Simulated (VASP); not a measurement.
The system is HoTe.

```
Ho Te
1.0
     4.08937    0.00000    0.00000
    -2.04468    3.54150    0.00000
     0.00000    0.00000    3.99102
Ho Te
1 1
Direct
  0.00000 0.00000 0.00000
  0.66667 0.33333 0.50000
```

Base run:

```yaml
Program: VASP 6.6.1
Functional: LDA
Potentials_or_basis: VASP PAW PBE potentials, release 64 (Ho, Te)
Cutoff: 600 eV
k_mesh: 5 × 5 × 5
Occupations: gaussian, width 0.05 eV
Spin: collinear spin, ferromagnetic start
Starting_moments: "[4.0, 0.0] μB"
Hubbard_terms: Ho f U = 1.0 eV
```

Its results: pressure -0.5 GPa; site moments Ho +3.49; Te -0.01 μB.

**Question.** The run is repeated on the same cell with these changes: moments at the start from [4.0, 0.0] to [1.0, 0.0]; fixed moment from none to 1 μB. What comes out?

**Answer.** Pressure 0.9 GPa; site moments Ho +1.21; Te -0.00 μB.

Caveats: the magnetic or orbital state may not be the lowest; the PAW data sets were made with another functional, which shifts forces and pressure a little; the total moment is fixed, so each spin has its own Fermi level and the state may be an excited one (at least some runs).

Time and hardware: of two timed runs behind this (LDA+U single point; inputs of 2 atoms), the shorter needed 97 s of wall time and the longer 2.8 min, on one MPI rank of Intel Xeon (Emerald Rapids) or Intel Xeon 8481C. Launch command: `mpirun -np 1 vasp_std > vasp.out`. The hosts were shared with other jobs.
